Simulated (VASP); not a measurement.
# Ru (Pm-3m) in VASP: single point with LDA

Aim: the single point of Ru with LDA.

Program: VASP 6.6.1. These are calculated values, not measurements. Logs are shortened: lines on timing, memory, paths and dates and some standing lists are left out, and cuts for length are marked.

### 1 The cell of the first run

Symmetry: Pm-3m, No. 221, cubic system. The conventional cell has a = 2.464 Å, b = 2.464 Å, c = 2.464 Å, α = 90.00°, β = 90.00°, γ = 90.00°. Within 3.3 Å of Ru (site symmetry m-3m) lie 6 Ru at 2.46 Å.

This isn't the form of Ru at room conditions, which is hcp.

### 2 Single point, LDA, non-collinear spin, zero start, spin-orbit coupling

Input file INCAR:

```
SYSTEM = Ru
PREC = Accurate ; ENCUT = 500
EDIFF = 1E-6 ; ISMEAR = -1
SIGMA = 0.1 ; LREAL = .FALSE.
LASPH = .TRUE. ; NELM = 200
ALGO = Normal ; ISIF = 2
LWAVE = .FALSE. ; LCHARG = .TRUE.
LNONCOLLINEAR = .TRUE. ; MAGMOM = 0 0 0
LORBIT = 11 ; LSORBIT = .TRUE.
GGA_COMPAT = .FALSE. ; LORBMOM = .TRUE.
LMAXMIX = 4 ; GGA = CA
LVHAR = .TRUE. ; NBANDS = 25
```

Input file KPOINTS:

```
Automatic mesh
0
G
  13 13 13
  0 0 0
```

Input file POSCAR:

```
Ru
1.0
    2.4642137828      0.0000000000      0.0000000000
    0.0000000000      2.4642137828      0.0000000000
    0.0000000000      0.0000000000      2.4642137828
Ru
1
Direct
    0.0000000000      0.0000000000      0.0000000000
```

Potentials or basis: VASP PAW LDA potentials, release 64 (Ru_pv).

Run with:

```bash
$ cat potpaw_LDA.64/Ru_pv/POTCAR > POTCAR
$ mpirun -np 1 vasp_ncl > vasp.out
```

OUTCAR:

```text
SYSTEM = Ru
   PREC = Accurate
   ENCUT = 500
   EDIFF = 1E-6
   ISMEAR = -1
   LREAL = .FALSE.
   LASPH = .TRUE.
   NELM = 200
   ISIF = 2
   LNONCOLLINEAR = .TRUE.
   LORBIT = 11
   LSORBIT = .TRUE.
   GGA = CA

 ion  position               nearest neighbor table
   1  0.000  0.000  0.000-

  LATTYP: Found a simple cubic cell.
 ALAT       =     2.4642137828

  Lattice vectors:

 A1 = (   2.4642137828,   0.0000000000,   0.0000000000)
 A2 = (   0.0000000000,   2.4642137828,   0.0000000000)
 A3 = (   0.0000000000,   0.0000000000,   2.4642137828)

Analysis of symmetry for initial positions (statically):
=====================================================================
 Subroutine PRICEL returns:
 Original cell was already a primitive cell.

 Routine SETGRP: Setting up the symmetry group for a
 simple cubic supercell.

 Subroutine GETGRP returns: Found 48 space group operations
 (whereof 48 operations were pure point group operations)
 out of a pool of 48 trial point group operations.

The static configuration has the point symmetry O_h .

Analysis of symmetry for dynamics (positions and initial velocities):
=====================================================================
 Subroutine PRICEL returns:
 Original cell was already a primitive cell.

 Routine SETGRP: Setting up the symmetry group for a
 simple cubic supercell.

 Subroutine GETGRP returns: Found 48 space group operations
 (whereof 48 operations were pure point group operations)
 out of a pool of 48 trial point group operations.

The dynamic configuration has the point symmetry O_h .

Analysis of structural, dynamic, and magnetic symmetry:
=====================================================================
 Subroutine PRICEL returns:
 Original cell was already a primitive cell.

 Routine SETGRP: Setting up the symmetry group for a
 simple cubic supercell.

 Subroutine GETGRP returns: Found 48 space group operations
 (whereof 48 operations were pure point group operations)
 out of a pool of 48 trial point group operations.

The overall configuration has the point symmetry O_h .

 Subroutine INISYM returns: Found 48 space group operations
 (whereof 48 operations are pure point group operations),
 and found     1 'primitive' translations

----------------------------------------------------------------------------------------

                                     Primitive cell

  volume of cell :      14.9636

  direct lattice vectors                    reciprocal lattice vectors
     2.464213783  0.000000000  0.000000000     0.405808947  0.000000000  0.000000000
     0.000000000  2.464213783  0.000000000     0.000000000  0.405808947  0.000000000
     0.000000000  0.000000000  2.464213783     0.000000000  0.000000000  0.405808947

  length of vectors
     2.464213783  2.464213783  2.464213783     0.405808947  0.405808947  0.405808947

  position of ions in fractional coordinates (direct lattice)
     0.000000000  0.000000000  0.000000000

  ion indices of the primitive-cell ions
   primitive index   ion index
                 1           1

----------------------------------------------------------------------------------------

 KPOINTS: Automatic mesh

Automatic generation of k-mesh.
 Grid dimensions read from file:
 generate k-points for:   13   13   13

 Generating k-lattice:

  Cartesian coordinates                     Fractional coordinates (reciprocal lattice)
     0.031216073  0.000000000  0.000000000     0.076923077  0.000000000  0.000000000
     0.000000000  0.031216073  0.000000000     0.000000000  0.076923077  0.000000000
     0.000000000  0.000000000  0.031216073     0.000000000  0.000000000  0.076923077

  Length of vectors
     0.031216073  0.031216073  0.031216073

  Shift w.r.t. Gamma in fractional coordinates (k-lattice)
     0.000000000  0.000000000  0.000000000
[... 39 lines left out ...]
   NGX,Y,Z   is equivalent  to a cutoff of  12.14, 12.14, 12.14 a.u.
   NGXF,Y,Z  is equivalent  to a cutoff of  24.29, 24.29, 24.29 a.u.
 SYSTEM =  Ru
   PREC   = accura    normal or accurate (medium, high low for compatibility)
   ISTART =      0    job   : 0-new  1-cont  2-samecut
   ICHARG =      2    charge: 1-file 2-atom 10-const
   ISPIN  =      1    spin polarized calculation?
   LNONCOLLINEAR =      T non collinear calculations
   LSORBIT =      T    spin-orbit coupling
   LASPH  =      T    aspherical Exc in radial PAW
   ENCUT  =  500.0 eV  36.75 Ry    6.06 a.u.   4.49  4.49  4.49*2*pi/ulx,y,z
   NELM   =    200;   NELMIN=  2; NELMDL= -5     # of ELM steps
   EDIFF  = 0.1E-05   stopping-criterion for ELM
   LREAL  =      F    real-space projection
[... 7 lines left out ...]
   TEBEG  =    0.0;   TEEND  =   0.0 temperature during run
   PSTRESS=    0.0 pullay stress
   NELECT =      14.0000    total number of electrons
   NUPDOWN=      -1.0000    fix difference up-down
   EMIN   =  10.00;   EMAX   =-10.00  energy-range for DOS
   EFERMI =   0.00;   METHOD = LEGACY
   ISMEAR =    -1;   SIGMA  =   0.10  broadening in eV -4-tet -1-fermi 0-gaus
   EFERMI_NEDOS =   21; number of points for ismear=-14 and -15
   IALGO  =     38    algorithm
   IMIX   =      4    mixing-type and parameters
     AMIX     =   0.40;   BMIX     =  1.00
     AMIX_MAG =   1.60;   BMIX_MAG =  1.00
  volume/ion in A,a.u.               =      14.96       100.98
  Fermi-wavevector in a.u.,A,eV,Ry     =   1.601176  3.025784 34.882144  2.563765
  Thomas-Fermi vector in A             =   2.698196
   LORBIT       =     11    0 simple, 1 ext, 2 COOP (PROOUT), +10 PAW based schemes
   GGA     = CA    functional components
   LHFCALC =     F    Hartree Fock is set to
   AEXX    =    0.0000 exact exchange contribution
   IVDW    =     0    specifies the selected vdW correction
   LEPSILON=     F    determine dielectric tensor
   LRPA    =     F    only Hartree local field effects (RPA)
  energy-cutoff  :      500.00
  volume of cell :       14.96
 maximum number of plane-waves:       784
 NGX is ok and might be reduce to    18

 number of electron      14.0000000 magnetization       0.0000000      0.0000000      0.0000000

 number of electron      14.0000002 magnetization      -0.0000000     -0.0000000      0.0000000

 number of electron      14.0000002 magnetization       0.0000000      0.0000000     -0.0000000

 Free energy of the ion-electron system (eV)
  ---------------------------------------------------
  ext. energy  EPLUGINS =         0.00000000
  ---------------------------------------------------
  free energy    TOTEN  =        -9.63655400 eV

  energy without entropy =       -9.59388575  energy(sigma->0) =       -9.61521987

 E-fermi :  11.2564     XC(G=0): -13.6333

 val. band max:       11.2558303293   @ k =   0.3846   0.0769   0.0000
 cond. band min:      11.2983899055   @ k =   0.3846   0.2308   0.1538
 fundamental gap:      0.0425595762
 Fermi energy:        11.2564129969

 k-point     1 :       0.0000    0.0000    0.0000
  band No.  band energies     occupation
      1     -33.2612      1.00000
      2     -33.2612      1.00000
      3     -29.8589      1.00000
      4     -29.8589      1.00000
      5     -29.8589      1.00000
      6     -29.8589      1.00000
[... 661 lines left out ...]
     24      26.1661      0.00000
     25      29.8590      0.00000

 [... further k-points ...]

------------------------ aborting loop because EDIFF is reached ----------------------------------------

  FORCE on cell =-STRESS in cart. coord.  units (eV):
  Direction    XX          YY          ZZ          XY          YZ          ZX
  --------------------------------------------------------------------------------------
  -------------------------------------------------------------------------------------
  Total        0.1101052      0.1101052      0.1101052      0.0000000      0.0000000     -0.0000000
  in kB       11.7891667     11.7891667     11.7891667      0.0000000      0.0000000     -0.0000000
  external PRESSURE =      11.7891667 kB  Pullay stress =       0.0000000 kB

 VOLUME and BASIS-vectors are now :
 -----------------------------------------------------------------------------
  energy-cutoff  :      500.00
  volume of cell :       14.96
      direct lattice vectors                 reciprocal lattice vectors
     2.464213783  0.000000000  0.000000000     0.405808947  0.000000000  0.000000000
     0.000000000  2.464213783  0.000000000     0.000000000  0.405808947  0.000000000
     0.000000000  0.000000000  2.464213783     0.000000000  0.000000000  0.405808947

 POSITION                                       TOTAL-FORCE (eV/Angst)
 -----------------------------------------------------------------------------------
      0.00000      0.00000      0.00000         0.000000      0.000000      0.000000
 -----------------------------------------------------------------------------------
    total drift:                                0.000000      0.000000      0.000000

  FREE ENERGIE OF THE ION-ELECTRON SYSTEM (eV)
  ---------------------------------------------------
  free  energy   TOTEN  =        -9.6365540032 eV

  energy  without entropy=       -9.5938857467  energy(sigma->0) =       -9.61521987

 orbital moment (x)

 # of ion     p       d       tot
 ----------------------------------------
  1         0.000   0.000   0.000
 ----------------------------------------
            0.000   0.000   0.000

 orbital moment (y)

 # of ion     p       d       tot
 ----------------------------------------
  1         0.000   0.000   0.000
 ----------------------------------------
            0.000   0.000   0.000

 orbital moment (z)

 # of ion     p       d       tot
 ----------------------------------------
  1         0.000   0.000   0.000
 ----------------------------------------
            0.000   0.000   0.000

 Spin-Orbit-Coupling matrix elements

 Ion:    1  E_soc:     -0.2857263
 l=   1
     0.0000000    -0.0382719    -0.0382719
    -0.0382719     0.0000000    -0.0382719
    -0.0382719    -0.0382719     0.0000000
 l=   2
     0.0000000    -0.0024085     0.0000000    -0.0024085    -0.0069406
    -0.0024085     0.0000000    -0.0052055    -0.0024085    -0.0017352
     0.0000000    -0.0052055     0.0000000    -0.0052055     0.0000000
    -0.0024085    -0.0024085    -0.0052055     0.0000000    -0.0017352
    -0.0069406    -0.0017352     0.0000000    -0.0017352     0.0000000
 l=   3
     0.0000000     0.0000000     0.0000000     0.0000000     0.0000000     0.0000000     0.0000000
     0.0000000     0.0000000     0.0000000     0.0000000     0.0000000     0.0000000     0.0000000
     0.0000000     0.0000000     0.0000000     0.0000000     0.0000000     0.0000000     0.0000000
     0.0000000     0.0000000     0.0000000     0.0000000     0.0000000     0.0000000     0.0000000
     0.0000000     0.0000000     0.0000000     0.0000000     0.0000000     0.0000000     0.0000000
     0.0000000     0.0000000     0.0000000     0.0000000     0.0000000     0.0000000     0.0000000
     0.0000000     0.0000000     0.0000000     0.0000000     0.0000000     0.0000000     0.0000000

 total charge

# of ion       s       p       d       tot
------------------------------------------
    1        0.418   6.235   6.128  12.781

 magnetization (x)

# of ion       s       p       d       tot
------------------------------------------
    1        0.000   0.000   0.000   0.000

 magnetization (y)

# of ion       s       p       d       tot
------------------------------------------
    1        0.000   0.000  -0.000  -0.000

 magnetization (z)

# of ion       s       p       d       tot
------------------------------------------
    1       -0.000   0.000  -0.000  -0.000
```

Run time: 35 s. Hardware: 1 thread of Intel Xeon 8481C, shared host; peak memory 0.16 GiB.

Results:

* Free energy: -9.6366 eV
* Pressure: 1.2 GPa
* Net moment: 0.00 μB per cell
* Valence electrons inside the program's atomic spheres: Ru 12.78

Moments on the atoms (μB; x, y, z):
```
Ru  0.00 0.00 0.00
```
